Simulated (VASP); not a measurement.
GaN, 2 atoms in the cell. The structure is cubic, space group F-43m (No. 216). The conventional cell has a = 4.549 Å, b = 4.549 Å, c = 4.549 Å, α = 90.00°, β = 90.00°, γ = 90.00°. Within 2.6 Å of Ga (site symmetry -43m) lie 4 N at 1.97 Å. N (site symmetry -43m) has 4 Ga at 1.97 Å within 2.6 Å. 

* Program: VASP 6.6.1
* Task: single point
* Functional: PBE
* Potentials or basis: VASP PAW PBE potentials, release 64 (Ga_d, N)
* Cutoff: 600 eV
* k mesh: 10 × 10 × 10
* Occupations: gaussian, width 0.02 eV
* Spin: no spin polarisation
* Dipole correction: no
* Further INCAR settings: ALGO = Normal; EDIFF = 1e-06; NBANDS = 16

Potentials or basis: VASP PAW PBE potentials, release 64 (Ga_d, N).

Launch:

```bash
$ cat potpaw_PBE.64/Ga_d/POTCAR potpaw_PBE.64/N/POTCAR > POTCAR
$ mpirun -np 1 vasp_std > vasp.out
```

Hardware: 1 thread of Intel Xeon 8481C, on a shared host.

Question: Estimate the wall time of this run.

Answer: Wall time 21 s on 1 thread of Intel Xeon 8481C (shared host), peak memory 0.17 GiB. Counts: scf iterations 13, k points 47.
